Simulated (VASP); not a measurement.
Input of a VASP 6.6.1 run:

Contents of INCAR:

```
SYSTEM = W
PREC = Accurate
ENCUT = 500
EDIFF = 1E-6
ISMEAR = -1
SIGMA = 0.1
LREAL = .FALSE.
LASPH = .TRUE.
NELM = 120
ALGO = Normal
ISIF = 2
LWAVE = .FALSE.
LCHARG = .FALSE.
GGA = CA
NBANDS = 13
GGA_COMPAT = .FALSE.
```

Contents of KPOINTS:

```
Automatic mesh
0
G
  14 14 14
  0 0 0
```

POSCAR

```
W
1.0
   -1.5103185817      1.5103185817      1.7368663689
    1.5103185817     -1.5103185817      1.7368663689
    1.5103185817      1.5103185817     -1.7368663689
W
1
Direct
    0.0000000000      0.0000000000      0.0000000000
```

Potentials or basis: VASP PAW LDA potentials, release 64 (W_sv).

Launch:

```sh
$ cat potpaw_LDA.64/W_sv/POTCAR > POTCAR
$ mpirun -np 1 vasp_std > vasp.out
```

(1) What does it give for the band gap on the k mesh?

(2) Estimate the pressure.

Answers

(1) zero (bands 7 and 8 overlap by 5.81 eV).

(2) -4.4 GPa.

Caveat: the stress differs along the axes, from -25 to 6 GPa; spin-orbit coupling is left out, which moves the levels of the heavy elements.

The LDA single point behind this took 28 s (wall time) on one MPI rank of Intel Xeon 8481C. The host was shared with other jobs, which can slow a run.
